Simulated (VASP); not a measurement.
Input of a VASP 6.6.1 run:

Contents of INCAR:

```
SYSTEM = Al2Au
PREC = Accurate
ENCUT = 500
EDIFF = 1E-8
ISMEAR = -1
SIGMA = 0.15
LREAL = .FALSE.
LASPH = .TRUE.
NELM = 120
ALGO = Normal
ISIF = 2
LWAVE = .FALSE.
LCHARG = .FALSE.
GGA = CA
NBANDS = 16
IBRION = 8
NSW = 1
GGA_COMPAT = .FALSE.
```

KPOINTS

```
Automatic mesh
0
G
  10 10 10
  0 0 0
```

Contents of POSCAR:

```
Al2Au
1.0
    0.0000000000      2.9784246179      2.9784246179
    2.9784246179      0.0000000000      2.9784246179
    2.9784246179      2.9784246179      0.0000000000
Al Au
2 1
Direct
    0.2500000000      0.2500000000      0.2500000000
    0.7500000000      0.7500000000      0.7500000000
    0.0000000000      0.0000000000      0.0000000000
```

Potentials or basis: VASP PAW LDA potentials, release 64 (Al, Au).

Launch:

```bash
$ cat potpaw_LDA.64/Al/POTCAR potpaw_LDA.64/Au/POTCAR > POTCAR
$ mpirun -np 1 vasp_std > vasp.out
```

Question: Estimate the highest phonon frequency at Γ.

Answer: 269 cm⁻¹.

Phonon frequencies in cm⁻¹ (negative: imaginary):
| q point | frequencies |
| --- | --- |
| (0.000, 0.000, 0.000) | 0 0 0 235 235 235 269 269 269 |

Run time: the LDA phonon run behind this took 3.8 min of wall time on one MPI rank of Intel Xeon (Emerald Rapids). The host was shared with other jobs.
